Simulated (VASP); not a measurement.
# Si (a cell with a defect) in VASP: single point with PBE

Aim: the single point of Si (a cell with a defect) with PBE.

Everything below comes from runs of VASP 6.6.1. Logs are shortened: lines on timing, memory, paths and dates and some standing lists are left out, and cuts for length are marked.

### 1 The cell of the first run

The cell holds a defect, 17 atoms: a = 7.679 Å, b = 7.679 Å, c = 7.679 Å, α = 60.00°, β = 60.00°, γ = 60.00°.

### 2 Single point, PBE

Contents of INCAR:

```
SYSTEM = Si
ALGO = Normal
EDIFF = 1E-6
ENCUT = 400
GGA = PE
GGA_COMPAT = .FALSE.
ISIF = 2
ISMEAR = -1
LASPH = .TRUE.
LCHARG = .FALSE.
LREAL = .FALSE.
LWAVE = .FALSE.
NBANDS = 48
NELM = 120
PREC = Accurate
SIGMA = 0.05
```

Contents of KPOINTS:

```
k-points
0
G
  2 2 2
  0 0 0
```

Contents of POSCAR:

```
Si
1.0
    0.0000000000      5.4300000000      5.4300000000
    5.4300000000      0.0000000000      5.4300000000
    5.4300000000      5.4300000000      0.0000000000
Si
17
Direct
   -0.0003031308     -0.0024222836     -0.0007233886
    0.1246150092      0.1275978821      0.1242424494
   -0.0051351750      0.0069031308      0.4964753223
    0.1242510129      0.1278049724      0.6186104972
   -0.0021988950      0.5069495396     -0.0025985267
    0.1206654696      0.6292139042      0.1205905157
   -0.0013462247      0.5086020258      0.4891801105
    0.1236243094      0.6345626151      0.6181646409
    0.4968675875      0.0069180479     -0.0055618785
    0.6189418969      0.1277820442      0.1239949355
    0.4968727440      0.0078062615      0.4966403315
    0.6215140884      0.1322593923      0.6210511050
    0.4892705341      0.5087204420     -0.0016416206
    0.6184816759      0.6345105893      0.1233947514
    0.4961592081      0.5057678637      0.4959453959
    0.6180839779      0.6349618785      0.6176528545
    0.8704368324      0.3787721915      0.8706121547
```

Potentials or basis: VASP PAW PBE potentials, release 64 (Si).

Run with:

```console
$ cat potpaw_PBE.64/Si/POTCAR > POTCAR
$ mpirun -np 1 vasp_std > vasp.out
```

OUTCAR:

```text
SYSTEM = Si
   EDIFF = 1E-6
   ENCUT = 400
   GGA = PE
   ISIF = 2
   ISMEAR = -1
   LASPH = .TRUE.
   LREAL = .FALSE.
   NELM = 120
   PREC = Accurate

 ion  position               nearest neighbor table
   1  1.000  0.998  0.999-   6 2.31   2 2.38   4 2.39  10 2.39  17 2.39
   2  0.125  0.128  0.124-   3 2.33   9 2.33   5 2.38   1 2.38  17 2.76
   3  0.995  0.007  0.496-   2 2.33   8 2.33   4 2.34  12 2.34
   4  0.124  0.128  0.619-   3 2.34  11 2.34   1 2.39   7 2.39  17 2.73
   5  0.998  0.507  0.997-   6 2.31   8 2.38  14 2.38   2 2.38  17 2.40
   6  0.121  0.629  0.121-   5 2.31   1 2.31   7 2.31  13 2.31
   7  0.999  0.509  0.489-   6 2.31   8 2.38  16 2.39   4 2.39  17 2.39
   8  0.124  0.635  0.618-   3 2.33  15 2.34   5 2.38   7 2.38  17 2.76
   9  0.497  0.007  0.994-   2 2.33  14 2.34  10 2.34  12 2.34
  10  0.619  0.128  0.124-   9 2.34  11 2.34   1 2.39  13 2.39  17 2.73
  11  0.497  0.008  0.497-   4 2.34  10 2.34  16 2.34  12 2.34
  12  0.622  0.132  0.621-   3 2.34   9 2.34  11 2.34  15 2.34
  13  0.489  0.509  0.998-   6 2.31  14 2.38  16 2.39  10 2.39  17 2.39
  14  0.618  0.635  0.123-   9 2.34  15 2.34   5 2.38  13 2.38  17 2.76
  15  0.496  0.506  0.496-   8 2.34  14 2.34  16 2.34  12 2.34
  16  0.618  0.635  0.618-  15 2.34  11 2.34   7 2.39  13 2.39  17 2.74
  17  0.870  0.379  0.871-  13 2.39   1 2.39   7 2.39   5 2.40  10 2.73   4 2.73  16 2.74   2 2.76
                            14 2.76   8 2.76

  LATTYP: Found a face centered cubic cell.
 ALAT       =    10.8600000000

  Lattice vectors:

 A1 = (   0.0000000000,   5.4300000000,   5.4300000000)
 A2 = (   5.4300000000,   0.0000000000,   5.4300000000)
 A3 = (   5.4300000000,   5.4300000000,   0.0000000000)

Analysis of symmetry for initial positions (statically):
=====================================================================
 Subroutine PRICEL returns:
 Original cell was already a primitive cell.

 Routine SETGRP: Setting up the symmetry group for a
 face centered cubic supercell.

 Subroutine GETGRP returns: Found  1 space group operations
 (whereof  1 operations were pure point group operations)
 out of a pool of 48 trial point group operations.

The static configuration has the point symmetry C_1 .

Analysis of symmetry for dynamics (positions and initial velocities):
=====================================================================
 Subroutine PRICEL returns:
 Original cell was already a primitive cell.

 Routine SETGRP: Setting up the symmetry group for a
 face centered cubic supercell.

 Subroutine GETGRP returns: Found  1 space group operations
 (whereof  1 operations were pure point group operations)
[... 121 lines left out ...]
   ISIF   =      2    stress and relaxation
   ISYM   =      2    0-nonsym 1-usesym 2-fastsym
   POTIM  = 0.5000    time-step for ionic-motion
   TEBEG  =    0.0;   TEEND  =   0.0 temperature during run
   PSTRESS=    0.0 pullay stress
   NELECT =      68.0000    total number of electrons
   NUPDOWN=      -1.0000    fix difference up-down
   EMIN   =  10.00;   EMAX   =-10.00  energy-range for DOS
   EFERMI =   0.00;   METHOD = LEGACY
   ISMEAR =    -1;   SIGMA  =   0.05  broadening in eV -4-tet -1-fermi 0-gaus
   EFERMI_NEDOS =   21; number of points for ismear=-14 and -15
   IALGO  =     38    algorithm
   IMIX   =      4    mixing-type and parameters
     AMIX     =   0.40;   BMIX     =  1.00
     AMIX_MAG =   1.60;   BMIX_MAG =  1.00
  volume/ion in A,a.u.               =      18.84       127.11
  Fermi-wavevector in a.u.,A,eV,Ry     =   0.976715  1.845724 12.979587  0.953973
  Thomas-Fermi vector in A             =   2.107356
   LORBIT       =      0    0 simple, 1 ext, 2 COOP (PROOUT), +10 PAW based schemes
   GGA     = PE    functional components
   LHFCALC =     F    Hartree Fock is set to
   AEXX    =    0.0000 exact exchange contribution
   IVDW    =     0    specifies the selected vdW correction
   LEPSILON=     F    determine dielectric tensor
   LRPA    =     F    only Hartree local field effects (RPA)
 non-spin polarized calculation
  energy-cutoff  :      400.00
  volume of cell :      320.21
 maximum number of plane-waves:      5817
   NGX = 25   NGY = 25   NGZ = 25

 number of electron      68.0000001 magnetization

 Free energy of the ion-electron system (eV)
  ---------------------------------------------------
  ext. energy  EPLUGINS =         0.00000000
  ---------------------------------------------------
  free energy    TOTEN  =       -88.00186865 eV

  energy without entropy =      -87.96778505  energy(sigma->0) =      -87.98482685

 E-fermi :   6.8802     XC(G=0):  -9.6753

 val. band max:        6.6812313213   @ k =   0.0000   0.0000   0.0000
 cond. band min:       6.9243225575   @ k =   0.5000   0.0000   0.5000
 fundamental gap:      0.2430912362
 Fermi energy:         6.8802287700

 k-point     1 :       0.0000    0.0000    0.0000
  band No.  band energies     occupation
      1      -6.3203      2.00000
      2      -3.7765      2.00000
      3      -3.6310      2.00000
      4      -3.6274      2.00000
      5      -3.6249      2.00000
      6      -2.8124      2.00000
[... 381 lines left out ...]
     45      10.1215      0.00000
     46      10.1285      0.00000
 [bands above 46 left out]

------------------------ aborting loop because EDIFF is reached ----------------------------------------

  FORCE on cell =-STRESS in cart. coord.  units (eV):
  Direction    XX          YY          ZZ          XY          YZ          ZX
  --------------------------------------------------------------------------------------
  -------------------------------------------------------------------------------------
  Total       10.6097502     10.5998065     10.6102972     -0.0148192     -0.0006358     -0.0101082
  in kB       53.0867645     53.0370103     53.0895012     -0.0741489     -0.0031814     -0.0505773
  external PRESSURE =      53.0710920 kB  Pullay stress =       0.0000000 kB

 VOLUME and BASIS-vectors are now :
 -----------------------------------------------------------------------------
  energy-cutoff  :      400.00
  volume of cell :      320.21
      direct lattice vectors                 reciprocal lattice vectors
     0.000000000  5.430000000  5.430000000    -0.092081031  0.092081031  0.092081031
     5.430000000  0.000000000  5.430000000     0.092081031 -0.092081031  0.092081031
     5.430000000  5.430000000  0.000000000     0.092081031  0.092081031 -0.092081031

 POSITION                                       TOTAL-FORCE (eV/Angst)
 -----------------------------------------------------------------------------------
     10.84292     10.85443     10.84520        -0.005008     -0.026180     -0.008437
      1.36749      1.35130      1.36952        -0.009611     -0.001434     -0.006511
      2.73335      8.09798      5.43960         0.013678      0.009394     -0.004068
      4.05304      4.03374      1.36866         0.000265      0.004866      0.026314
      8.16863     10.83395      8.17080         0.024989      0.013033      0.021261
      4.07144      1.31002      4.07184         0.004995      0.027524      0.006343
[... 9 lines left out ...]
      6.80170      6.71005      6.80404         0.005889     -0.001193     -0.001083
      6.78416      9.45390      6.78320         0.007715     -0.006038      0.014412
 -----------------------------------------------------------------------------------
    total drift:                                0.000217      0.000076      0.000198

  FREE ENERGIE OF THE ION-ELECTRON SYSTEM (eV)
  ---------------------------------------------------
  free  energy   TOTEN  =       -88.0018686469 eV

  energy  without entropy=      -87.9677850485  energy(sigma->0) =      -87.98482685
```

OSZICAR:

```text
N       E                     dE             d eps       ncg     rms          rms(c)
DAV:   1     0.141427290332E+03    0.14143E+03   -0.22422E+04   768   0.947E+02
DAV:   2    -0.765178254376E+02   -0.21795E+03   -0.20683E+03   936   0.158E+02
DAV:   3    -0.893398944889E+02   -0.12822E+02   -0.12544E+02   984   0.349E+01
DAV:   4    -0.896072380435E+02   -0.26734E+00   -0.26634E+00   952   0.620E+00
DAV:   5    -0.896142659462E+02   -0.70279E-02   -0.70247E-02   968   0.924E-01    0.146E+01
DAV:   6    -0.884583639502E+02    0.11559E+01   -0.86541E-01   896   0.278E+00    0.887E+00
DAV:   7    -0.879928852394E+02    0.46548E+00   -0.12187E+00   896   0.323E+00    0.832E-01
DAV:   8    -0.879994387769E+02   -0.65535E-02   -0.58006E-02   888   0.866E-01    0.414E-01
DAV:   9    -0.880008890322E+02   -0.14503E-02   -0.57016E-03   896   0.254E-01    0.183E-01
DAV:  10    -0.880016772980E+02   -0.78827E-03   -0.94000E-04   888   0.105E-01    0.820E-02
DAV:  11    -0.880018549216E+02   -0.17762E-03   -0.21884E-04   896   0.547E-02    0.182E-02
DAV:  12    -0.880018663390E+02   -0.11417E-04   -0.14189E-05   952   0.140E-02    0.860E-03
DAV:  13    -0.880018686682E+02   -0.23291E-05   -0.37964E-06   880   0.677E-03    0.184E-03
DAV:  14    -0.880018686469E+02    0.21273E-07   -0.24058E-07   576   0.194E-03
   1 F= -.88001869E+02 E0= -.87984827E+02  d E =-.340836E-01
```

stdout:

```text
POSCAR found type information on POSCAR Si
 POSCAR found :  1 types and      17 ions
 scaLAPACK will be used
 -----------------------------------------------------------------------------
|                                                                             |
|                                                                             |
|     You have a (more or less) 'large supercell' and for larger cells it     |
|     might be more efficient to use real-space projection operators.         |
|     Therefore, try LREAL= Auto in the INCAR file.                           |
|     Mind: For very accurate calculation, you might also keep the            |
|     reciprocal projection scheme (i.e. LREAL=.FALSE.).                      |
|                                                                             |
 -----------------------------------------------------------------------------

 LDA part: xc-table for (Slater+PW92), standard interpolation
 POSCAR, INCAR and KPOINTS ok, starting setup
 FFT: planning ... GRIDC
 FFT: planning ... GRID_SOFT
 FFT: planning ... GRID
 WAVECAR not read
 entering main loop
```

Run time: 3.7 min. Hardware: 1 thread of Intel Xeon (Emerald Rapids), shared host; peak memory 0.34 GiB.

Results:

```
Free energy            : -88.0019 eV
Pressure               : 5.3 GPa
Largest force          : 0.035 eV/Å
Band gap on the k mesh : zero (bands 34 and 35 overlap by 0.25 eV)
```

Forces on the atoms (eV/Å):
```
Si  -0.005 -0.026 -0.008
Si  -0.010 -0.001 -0.007
Si   0.014  0.009 -0.004
Si   0.000  0.005  0.026
Si   0.025  0.013  0.021
Si   0.005  0.028  0.006
Si  -0.006 -0.014 -0.015
Si  -0.032 -0.004  0.004
Si  -0.004  0.013  0.014
Si   0.024  0.001 -0.001
Si  -0.022  0.009 -0.018
Si  -0.006 -0.023 -0.011
Si  -0.015 -0.015 -0.007
Si   0.005 -0.009 -0.030
Si   0.013  0.023  0.016
Si   0.006 -0.001 -0.001
Si   0.008 -0.006  0.014
```

Levels at points of the mesh, in eV from the Fermi level:
| k point | band 30 | band 31 | band 32 | band 33 | band 34 | band 35 | band 36 | band 37 | band 38 | band 39 |
| --- | --- | --- | --- | --- | --- | --- | --- | --- | --- | --- |
| (0.00, 0.00, 0.00) | -1.72 | -0.79 | -0.79 | -0.79 | -0.22 | -0.21 | -0.20 | 0.11 | 0.11 | 0.44 |
| (0.50, 0.00, 0.00) | -1.56 | -1.53 | -1.40 | -1.39 | -0.31 | 0.55 | 0.58 | 0.93 | 0.93 | 1.32 |
| (0.00, 0.50, 0.00) | -1.55 | -1.54 | -1.41 | -1.40 | -0.31 | 0.56 | 0.58 | 0.92 | 0.92 | 1.32 |
| (0.00, 0.00, 0.50) | -1.56 | -1.53 | -1.40 | -1.39 | -0.31 | 0.55 | 0.58 | 0.93 | 0.93 | 1.32 |
| (0.50, 0.50, 0.50) | -1.54 | -1.53 | -1.40 | -1.40 | -0.32 | 0.55 | 0.57 | 0.93 | 0.93 | 1.31 |
| (0.50, 0.50, 0.00) | -2.00 | -1.99 | -1.86 | -0.96 | 0.05 | 0.74 | 1.05 | 1.06 | 1.18 | 1.93 |
| (0.00, 0.50, 0.50) | -2.00 | -1.99 | -1.86 | -0.96 | 0.05 | 0.74 | 1.05 | 1.06 | 1.18 | 1.93 |
| (0.50, 0.00, 0.50) | -2.00 | -1.99 | -1.86 | -0.96 | 0.04 | 0.74 | 1.06 | 1.06 | 1.18 | 1.93 |

Caveat: the k points lie up to 0.50 Å⁻¹ apart.

The gap in the log of VASP goes by the Fermi energy; the results here count the filled bands.